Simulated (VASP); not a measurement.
A run of VASP 6.6.1 is set up as follows.

The input INCAR:

```
SYSTEM = Fe
PREC = Accurate
ENCUT = 520
EDIFF = 1E-6
ISMEAR = 0
SIGMA = 0.1
LREAL = .False.
LASPH = .True.
NELM = 80
ALGO = Fast
ISIF = 2
LWAVE = .False.
LCHARG = .True.
GGA = PS
LELF = .True.
LVHAR = .True.
NBANDS = 15
```

File KPOINTS:

```
Automatic mesh
0
Gamma
  21 21 12
  0 0 0
```

POSCAR

```
Fe
1.0
    2.4291775515      0.0000000000      0.0000000000
   -1.2145887758      2.1037294698      0.0000000000
    0.0000000000      0.0000000000      3.8408855688
Fe
2
Direct
    0.3333333333      0.6666666667      0.2500000000
    0.6666666667      0.3333333333      0.7500000000
```

Potentials or basis: VASP PAW PBE potentials, release 64 (Fe).

Command:

```sh
$ cat potpaw_PBE.64/Fe/POTCAR > POTCAR
$ mpirun -np 1 vasp_std > vasp.out
```

(1) What does it give for the pressure?

(2) Predict the band gap on the k mesh.

Results:

(1) -0.3 GPa.

(2) zero (band 8 reaches 8.13 eV, above the bottom of band 9 at 6.14 eV).

Caveat: the PAW data sets were made with another functional, which shifts forces and pressure a little; the run has no spin polarisation.

Time and hardware: the PBEsol single point behind this (2 atoms in its input) took 68 s on one MPI rank of Intel Xeon 6975P-C. The host was shared with other jobs.
